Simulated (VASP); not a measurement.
# GaN (F-43m) in VASP: notebook

GaN is run at these levels: LDA; tasks: single point, relaxation of cell and atoms.

Everything below comes from runs of VASP 6.6.1. Logs are shortened: lines on timing, memory, paths and dates and some standing lists are left out, and cuts for length are marked.

### Step 1. The cell of the first run

Symmetry: F-43m, No. 216, cubic system. The conventional cell has a = 4.455 Å, b = 4.455 Å, c = 4.455 Å, α = 90.00°, β = 90.00°, γ = 90.00°. Ga (site symmetry -43m) has 4 N at 1.93 Å within 2.6 Å. Within 2.6 Å of N (site symmetry -43m) lie 4 Ga at 1.93 Å.

### Step 2. Single point, LDA

Contents of INCAR:

```
SYSTEM = GaN
ALGO = Normal
EDIFF = 1E-6
ENCUT = 520
ISIF = 2
ISMEAR = 0
LASPH = .True.
LCHARG = .False.
LREAL = .False.
LWAVE = .False.
NBANDS = 16
NELM = 80
PREC = Accurate
SIGMA = 0.02
```

Contents of KPOINTS:

```
k-points
0
Gamma
  10 10 10
  0 0 0
```

Contents of POSCAR:

```
GaN
1.0
    0.0000000000      2.2277008358      2.2277008358
    2.2277008358      0.0000000000      2.2277008358
    2.2277008358      2.2277008358      0.0000000000
Ga N
1 1
Direct
    0.0000000000      0.0000000000      0.0000000000
    0.2500000000      0.2500000000      0.2500000000
```

Potentials or basis: VASP PAW LDA potentials, release 64 (Ga_d, N).

Launch:

```
cat potpaw_LDA.64/Ga_d/POTCAR potpaw_LDA.64/N/POTCAR > POTCAR
mpirun -np 1 vasp_std > vasp.out
```

OUTCAR:

```text
SYSTEM = GaN
   EDIFF = 1E-6
   ENCUT = 520
   ISIF = 2
   ISMEAR = 0
   LASPH = .True.
   LREAL = .False.
   NELM = 80
   PREC = Accurate

 ion  position               nearest neighbor table
   1  0.000  0.000  0.000-   2 1.93   2 1.93   2 1.93   2 1.93
   2  0.250  0.250  0.250-   1 1.93   1 1.93   1 1.93   1 1.93

  LATTYP: Found a face centered cubic cell.
 ALAT       =     4.4554016716

  Lattice vectors:

 A1 = (   0.0000000000,   2.2277008358,   2.2277008358)
 A2 = (   2.2277008358,   0.0000000000,   2.2277008358)
 A3 = (   2.2277008358,   2.2277008358,   0.0000000000)

Analysis of symmetry for initial positions (statically):
=====================================================================
 Subroutine PRICEL returns:
 Original cell was already a primitive cell.

 Routine SETGRP: Setting up the symmetry group for a
 face centered cubic supercell.

 Subroutine GETGRP returns: Found 24 space group operations
 (whereof 24 operations were pure point group operations)
 out of a pool of 48 trial point group operations.

The static configuration has the point symmetry T_d .

Analysis of symmetry for dynamics (positions and initial velocities):
=====================================================================
 Subroutine PRICEL returns:
 Original cell was already a primitive cell.

 Routine SETGRP: Setting up the symmetry group for a
 face centered cubic supercell.

 Subroutine GETGRP returns: Found 24 space group operations
 (whereof 24 operations were pure point group operations)
 out of a pool of 48 trial point group operations.

The dynamic configuration has the point symmetry T_d .

 Subroutine INISYM returns: Found 24 space group operations
 (whereof 24 operations are pure point group operations),
 and found     1 'primitive' translations

----------------------------------------------------------------------------------------

                                     Primitive cell

  volume of cell :      22.1106

  direct lattice vectors                    reciprocal lattice vectors
     0.000000000  2.227700836  2.227700836    -0.224446655  0.224446655  0.224446655
     2.227700836  0.000000000  2.227700836     0.224446655 -0.224446655  0.224446655
     2.227700836  2.227700836  0.000000000     0.224446655  0.224446655 -0.224446655

  length of vectors
     3.150444735  3.150444735  3.150444735     0.388753009  0.388753009  0.388753009

  position of ions in fractional coordinates (direct lattice)
     0.000000000  0.000000000  0.000000000
[... 72 lines left out ...]
   ISPIN  =      1    spin polarized calculation?
   LNONCOLLINEAR =      F non collinear calculations
   LSORBIT =      F    spin-orbit coupling
   LASPH  =      T    aspherical Exc in radial PAW
   ENCUT  =  520.0 eV  38.22 Ry    6.18 a.u.   5.86  5.86  5.86*2*pi/ulx,y,z
   NELM   =     80;   NELMIN=  2; NELMDL= -5     # of ELM steps
   EDIFF  = 0.1E-05   stopping-criterion for ELM
   LREAL  =      F    real-space projection
   EDIFFG = 0.1E-04   stopping-criterion for IOM
   NSW    =      0    number of steps for IOM
   IBRION =     -1    ionic relax: 0-MD 1-quasi-New 2-CG
   NFREE  =      0    steps in history (QN), initial steepest desc. (CG)
   ISIF   =      2    stress and relaxation
   ISYM   =      2    0-nonsym 1-usesym 2-fastsym
   POTIM  = 0.5000    time-step for ionic-motion
   TEBEG  =    0.0;   TEEND  =   0.0 temperature during run
   PSTRESS=    0.0 pullay stress
   NELECT =      18.0000    total number of electrons
   NUPDOWN=      -1.0000    fix difference up-down
   EMIN   =  10.00;   EMAX   =-10.00  energy-range for DOS
   EFERMI =   0.00;   METHOD = LEGACY
   ISMEAR =     0;   SIGMA  =   0.02  broadening in eV -4-tet -1-fermi 0-gaus
   EFERMI_NEDOS =   21; number of points for ismear=-14 and -15
   IALGO  =     38    algorithm
   IMIX   =      4    mixing-type and parameters
     AMIX     =   0.40;   BMIX     =  1.00
     AMIX_MAG =   1.60;   BMIX_MAG =  1.00
  volume/ion in A,a.u.               =      11.06        74.60
  Fermi-wavevector in a.u.,A,eV,Ry     =   1.528617  2.888668 31.792341  2.336671
  Thomas-Fermi vector in A             =   2.636351
   LORBIT       =      0    0 simple, 1 ext, 2 COOP (PROOUT), +10 PAW based schemes
   GGA     = CA    functional components
   LHFCALC =     F    Hartree Fock is set to
   AEXX    =    0.0000 exact exchange contribution
   IVDW    =     0    specifies the selected vdW correction
   LEPSILON=     F    determine dielectric tensor
   LRPA    =     F    only Hartree local field effects (RPA)
 non-spin polarized calculation
 Gauss-broadening in eV      SIGMA  =   0.02
  energy-cutoff  :      520.00
  volume of cell :       22.11
 maximum number of plane-waves:       610
   NGX = 11   NGY = 11   NGZ = 11

 number of electron      18.0000015 magnetization

 Free energy of the ion-electron system (eV)
  ---------------------------------------------------
  ext. energy  EPLUGINS =         0.00000000
  ---------------------------------------------------
  free energy    TOTEN  =       -13.94379212 eV

  energy without entropy =      -13.94379212  energy(sigma->0) =      -13.94379212

 E-fermi :   5.6254     XC(G=0): -12.3037

 val. band max:        5.4192789827   @ k =   0.0000   0.0000   0.0000
 cond. band min:       7.3913221989   @ k =   0.0000   0.0000   0.0000
 fundamental gap:      1.9720432162
 Fermi energy:         5.6254296952

 k-point     1 :       0.0000    0.0000    0.0000
  band No.  band energies     occupation
      1     -10.6885      2.00000
      2      -8.1711      2.00000
      3      -8.1711      2.00000
      4      -8.1711      2.00000
      5      -7.8169      2.00000
      6      -7.8169      2.00000
[... 433 lines left out ...]
      3      -7.9240      2.00000
      4      -7.9227      2.00000
      5      -7.7500      2.00000
      6      -6.8253      2.00000
[... 8 lines left out ...]
     15      28.1210      0.00000
     16      28.1549      0.00000

 [... further k-points ...]
[... 5 lines left out ...]
  --------------------------------------------------------------------------------------
  -------------------------------------------------------------------------------------
  Total        0.1548273      0.1548273      0.1548273      0.0000000      0.0000000     -0.0000000
  in kB       11.2190856     11.2190856     11.2190856      0.0000000      0.0000000     -0.0000000
  external PRESSURE =      11.2190856 kB  Pullay stress =       0.0000000 kB

 VOLUME and BASIS-vectors are now :
 -----------------------------------------------------------------------------
  energy-cutoff  :      520.00
  volume of cell :       22.11
      direct lattice vectors                 reciprocal lattice vectors
     0.000000000  2.227700836  2.227700836    -0.224446655  0.224446655  0.224446655
     2.227700836  0.000000000  2.227700836     0.224446655 -0.224446655  0.224446655
     2.227700836  2.227700836  0.000000000     0.224446655  0.224446655 -0.224446655

 POSITION                                       TOTAL-FORCE (eV/Angst)
 -----------------------------------------------------------------------------------
      0.00000      0.00000      0.00000         0.000000      0.000000      0.000000
      1.11385      1.11385      1.11385        -0.000000     -0.000000     -0.000000
 -----------------------------------------------------------------------------------
    total drift:                                0.000002      0.000002      0.000002

  FREE ENERGIE OF THE ION-ELECTRON SYSTEM (eV)
  ---------------------------------------------------
  free  energy   TOTEN  =       -13.9437921202 eV

  energy  without entropy=      -13.9437921202  energy(sigma->0) =      -13.94379212
```

OSZICAR:

```text
N       E                     dE             d eps       ncg     rms          rms(c)
DAV:   1     0.779867654029E+02    0.77987E+02   -0.93790E+03  1704   0.205E+03
DAV:   2    -0.107434908806E+02   -0.88730E+02   -0.83959E+02  1688   0.325E+02
DAV:   3    -0.159702805471E+02   -0.52268E+01   -0.52101E+01  1744   0.665E+01
DAV:   4    -0.160222428440E+02   -0.51962E-01   -0.51957E-01  1792   0.702E+00
DAV:   5    -0.160229507248E+02   -0.70788E-03   -0.70788E-03  1856   0.774E-01    0.762E+00
DAV:   6    -0.140008529577E+02    0.20221E+01   -0.49407E+00  2272   0.413E+01    0.268E+00
DAV:   7    -0.139719612883E+02    0.28892E-01   -0.25166E-01  1672   0.596E+00    0.169E+00
DAV:   8    -0.139468989737E+02    0.25062E-01   -0.66622E-02  1800   0.272E+00    0.691E-01
DAV:   9    -0.139437964247E+02    0.31025E-02   -0.10999E-02  2024   0.224E+00    0.196E-01
DAV:  10    -0.139438745260E+02   -0.78101E-04   -0.14755E-03  1888   0.523E-01    0.866E-02
DAV:  11    -0.139437900461E+02    0.84480E-04   -0.23541E-04  2280   0.264E-01    0.105E-02
DAV:  12    -0.139437921956E+02   -0.21495E-05   -0.19311E-05  1712   0.397E-02    0.372E-03
DAV:  13    -0.139437921202E+02    0.75338E-07   -0.35061E-07  1104   0.144E-02
   1 F= -.13943792E+02 E0= -.13943792E+02  d E =-.244158E-50
```

stdout:

```text
POSCAR found type information on POSCAR GaN
 POSCAR found :  2 types and       2 ions
 scaLAPACK will be used
 LDA part: xc-table for (Slater(with rela. corr.)+CA(PZ))
 , standard interpolation
 POSCAR, INCAR and KPOINTS ok, starting setup
 FFT: planning ... GRIDC
 FFT: planning ... GRID_SOFT
 FFT: planning ... GRID
 WAVECAR not read
 entering main loop
```

It took 12 s on 1 thread of Intel Xeon Platinum 8259CL at 2.50GHz (Skylake/Cascade Lake), shared host; peak memory 0.13 GiB.

Results:

| Quantity | Value |
| --- | --- |
| Free energy | -13.9438 eV |
| Pressure | 1.1 GPa |
| Band gap on the k mesh | 1.97 eV, direct |

### Step 3. Relaxation of cell and atoms, LDA

This run uses another cell than the first one, of 11.44 Å³/atom, 1.035 times its volume.

Contents of INCAR:

```
ALGO     = Normal         # electronic algorithm
EDIFF    = 1E-6           # SCF threshold, eV
EDIFFG   = -0.005         # ionic threshold
ENCUT    = 600            # plane-wave cutoff, eV
GGA      = CA             # functional
IBRION   = 2              # ionic algorithm
ISIF     = 3              # what is computed and relaxed
ISMEAR   = 0              # smearing method
LASPH    = True           # aspherical terms in the spheres
LCHARG   = False          # write CHGCAR
LREAL    = False          # projectors in reciprocal space
LWAVE    = False          # write WAVECAR
NELM     = 60             # most SCF steps
NSW      = 100            # ionic steps
PREC     = Accurate       # precision mode
SIGMA    = 0.02           # smearing width, eV
```

Contents of KPOINTS:

```
k-points
0
Gamma
  10 10 10
```

Contents of POSCAR:

```
GaN
1.0
    0.0000000000      2.2535006100      2.2535006100
    2.2535006100      0.0000000000      2.2535006100
    2.2535006100      2.2535006100      0.0000000000
Ga N
1 1
Direct
    0.0000000000      0.0000000000      0.0000000000
    0.2500000000      0.2500000000      0.2500000000
```

Potentials or basis: VASP PAW LDA potentials, release 64 (Ga_d, N).

Launch:

```
cat potpaw_LDA.64/Ga_d/POTCAR potpaw_LDA.64/N/POTCAR > POTCAR
mpirun -np 1 vasp_std > vasp.out
```

OUTCAR:

```text
EDIFF = 1E-6
   EDIFFG = -0.005
   ENCUT = 600
   GGA = CA
   IBRION = 2
   ISIF = 3
   ISMEAR = 0
   LASPH = True
   LREAL = False
   NELM = 60
   NSW = 100
   PREC = Accurate

 ion  position               nearest neighbor table
   1  0.000  0.000  0.000-   2 1.95   2 1.95   2 1.95   2 1.95
   2  0.250  0.250  0.250-   1 1.95   1 1.95   1 1.95   1 1.95

  LATTYP: Found a face centered cubic cell.
 ALAT       =     4.5070012200

  Lattice vectors:

 A1 = (   0.0000000000,   2.2535006100,   2.2535006100)
 A2 = (   2.2535006100,   0.0000000000,   2.2535006100)
 A3 = (   2.2535006100,   2.2535006100,   0.0000000000)

Analysis of symmetry for initial positions (statically):
=====================================================================
 Subroutine PRICEL returns:
 Original cell was already a primitive cell.

 Routine SETGRP: Setting up the symmetry group for a
 face centered cubic supercell.

 Subroutine GETGRP returns: Found 24 space group operations
 (whereof 24 operations were pure point group operations)
 out of a pool of 48 trial point group operations.

The static configuration has the point symmetry T_d .

Analysis of symmetry for dynamics (positions and initial velocities):
=====================================================================
 Subroutine PRICEL returns:
 Original cell was already a primitive cell.

 Routine SETGRP: Setting up the symmetry group for a
 face centered cubic supercell.

 Subroutine GETGRP returns: Found 24 space group operations
 (whereof 24 operations were pure point group operations)
 out of a pool of 48 trial point group operations.

The dynamic configuration has the point symmetry T_d .

 Subroutine INISYM returns: Found 24 space group operations
 (whereof 24 operations are pure point group operations),
 and found     1 'primitive' translations

----------------------------------------------------------------------------------------

[... 130 lines left out ...]
   NGX = 13   NGY = 13   NGZ = 13

--------------------------------------- Ionic step        1  -------------------------------------------

 number of electron      18.0000005 magnetization

 Free energy of the ion-electron system (eV)
  ---------------------------------------------------
  ext. energy  EPLUGINS =         0.00000000
  ---------------------------------------------------
  free energy    TOTEN  =       -13.93335767 eV

  energy without entropy =      -13.93335767  energy(sigma->0) =      -13.93335767

------------------------ aborting loop because EDIFF is reached ----------------------------------------

  FORCE on cell =-STRESS in cart. coord.  units (eV):
  Direction    XX          YY          ZZ          XY          YZ          ZX
  --------------------------------------------------------------------------------------
  -------------------------------------------------------------------------------------
  Total       -0.7996054     -0.7996054     -0.7996054     -0.0000000      0.0000000     -0.0000000
  in kB      -55.9736067    -55.9736067    -55.9736067     -0.0000000      0.0000000     -0.0000000
  external PRESSURE =     -55.9736067 kB  Pullay stress =       0.0000000 kB
[... 59 lines left out ...]
--------------------------------------- Ionic step        3  -------------------------------------------

 number of electron      18.0000001 magnetization

 Free energy of the ion-electron system (eV)
  ---------------------------------------------------
  ext. energy  EPLUGINS =         0.00000000
  ---------------------------------------------------
  free energy    TOTEN  =       -13.94539603 eV

  energy without entropy =      -13.94539603  energy(sigma->0) =      -13.94539603

 E-fermi :   5.4825     XC(G=0): -12.2767

 val. band max:        5.3613025401   @ k =   0.0000   0.0000   0.0000
 cond. band min:       7.3010417896   @ k =   0.0000   0.0000   0.0000
 fundamental gap:      1.9397392495
 Fermi energy:         5.4825490233

 k-point     1 :       0.0000    0.0000    0.0000
  band No.  band energies     occupation
      1     -10.7015      2.00000
      2      -8.2230      2.00000
      3      -8.2230      2.00000
      4      -8.2230      2.00000
      5      -7.8742      2.00000
      6      -7.8742      2.00000
      7       5.3613      2.00000
      8       5.3613      2.00000
      9       5.3613      2.00000
     10       7.3010      0.00000
     11      15.6563      0.00000
     12      15.6563      0.00000
     13      15.6563      0.00000
[... 354 lines left out ...]
  band No.  band energies     occupation
      1      -9.6722      2.00000
      2      -8.0895      2.00000
      3      -7.9795      2.00000
      4      -7.9782      2.00000
      5      -7.8082      2.00000
      6      -6.8754      2.00000
      7       0.2471      2.00000
      8       2.7638      2.00000
      9       3.1022      2.00000
     10       9.7689      0.00000
     11      12.5621      0.00000
     12      16.1564      0.00000
     13      18.2946      0.00000

 [... further k-points ...]
[... 5 lines left out ...]
  --------------------------------------------------------------------------------------
  -------------------------------------------------------------------------------------
  Total        0.0016202      0.0016202      0.0016202      0.0000000      0.0000000      0.0000000
  in kB        0.1168194      0.1168194      0.1168194      0.0000000      0.0000000      0.0000000
  external PRESSURE =       0.1168194 kB  Pullay stress =       0.0000000 kB
[... 17 lines left out ...]
  FREE ENERGIE OF THE ION-ELECTRON SYSTEM (eV)
  ---------------------------------------------------
  free  energy   TOTEN  =       -13.9453960287 eV

  energy  without entropy=      -13.9453960287  energy(sigma->0) =      -13.94539603

 reached required accuracy - stopping structural energy minimisation
```

It took 44 s on 1 thread of Intel Xeon Platinum 8259CL at 2.50GHz (Skylake/Cascade Lake), shared host; peak memory 0.16 GiB.

Results:

| Item | Value |
| --- | --- |
| Free energy | -13.9454 eV |
| Relaxed volume | 11.11 Å³/atom |
| Relaxed cell | a = 3.156 Å, b = 3.156 Å, c = 3.156 Å, α = 60.00°, β = 60.00°, γ = 60.00° |
| Space group after relaxing (to 0.05 Å) | F-43m (No. 216) |
| Energy gained by relaxing | 6.0 meV/atom |
| Ionic steps | 3 |
| Pressure after relaxing | 0.0 GPa |
| Band gap on the k mesh | 1.94 eV, direct |

The path:
```
step  energy change (eV)  largest force (eV/Å)  pressure (GPa)  volume (Å³)
   1              0.0000                0.0000           -5.60        22.89
   2             -0.0003                0.0000            6.11        21.59
   3             -0.0120                0.0000            0.01        22.22
```

Final structure:
```yaml
crystal:
  lattice:
    - [0.00000, 2.23142, 2.23142]
    - [2.23142, 0.00000, 2.23142]
    - [2.23142, 2.23142, 0.00000]
  atoms:
    - { symbol: Ga, position: [0.00000, 0.00000, 0.00000] }
    - { symbol: N, position: [0.25000, 0.25000, 0.25000] }
```

(Continued in part 2 of 2.)
